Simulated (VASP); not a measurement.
Set up this calculation in VASP 6.6.1, as the native input.

```
Task                   : single point
Functional             : PBE
Potentials or basis    : VASP PAW PBE potentials, release 64 (Sn_d, S)
Cutoff                 : 400 eV
k mesh                 : 2 × 2 × 2
Occupations            : gaussian, width 0.05 eV
Spin                   : no spin polarisation
Dipole correction      : no
Further INCAR settings : ALGO = Normal; EDIFF = 1e-06; NBANDS = 71
```

The structure of Sn5S8 (a cell with a defect) lies in POSCAR:

```
Sn5S8
1.0
   -3.6050000000     -6.2440430000      0.0000000000
    5.4075000000     -3.1220220000      0.0000000000
    0.0000000000      0.0000000000      5.4600000000
Sn S
5 8
Direct
    0.7267366742      0.5277035064     -0.0082496337
    0.5014656479      0.0145876395      0.1236754579
    0.2761284846      0.5220532939     -0.0123133700
    0.0026950933     -0.0502297159      0.0340846154
    0.9952915908      0.2109881063     -0.3926023810
    0.4973726447      0.7380069134      0.7505263736
    0.5011676018      0.3819329088      0.3104604396
    0.3200960047      0.1828122232      0.7418316850
    0.2439179230      0.8274291470      0.3399439560
    0.0027668359      0.6173101143      0.6973677656
    0.0029660452      0.3395782881      0.1960166667
    0.6718510252      0.1879885244      0.7441928571
    0.7609213024      0.8340314924      0.3432584249
```

These files were run (other wordings do the same):

INCAR

```
SYSTEM = Sn5S8
PREC = Accurate
ENCUT = 400
EDIFF = 1E-6
ISMEAR = 0
SIGMA = 0.05
LREAL = .False.
LASPH = .True.
NELM = 120
ALGO = Normal
ISIF = 2
LWAVE = .False.
LCHARG = .False.
GGA = PE
NBANDS = 71
GGA_COMPAT = .False.
```

KPOINTS

```
regular mesh
0
Gamma
  2 2 2
  0 0 0
```

Potentials or basis: VASP PAW PBE potentials, release 64 (Sn_d, S).

Run with:

```console
$ cat potpaw_PBE.64/Sn_d/POTCAR potpaw_PBE.64/S/POTCAR > POTCAR
$ mpirun -np 1 vasp_std > vasp.out
```

It gave:

```
Pressure               : 18.8 GPa
Largest force          : 0.024 eV/Å
Band gap on the k mesh : zero (band 59 reaches 9.41 eV, above the bottom of band 60 at 8.75 eV)
```

Caveat: the k points lie up to 0.58 Å⁻¹ apart; spin-orbit coupling is left out, which moves the levels of the heavy elements.

Run time: 3.2 min on 1 thread of AMD EPYC 7R13, on a shared host, peak memory 0.25 GiB.
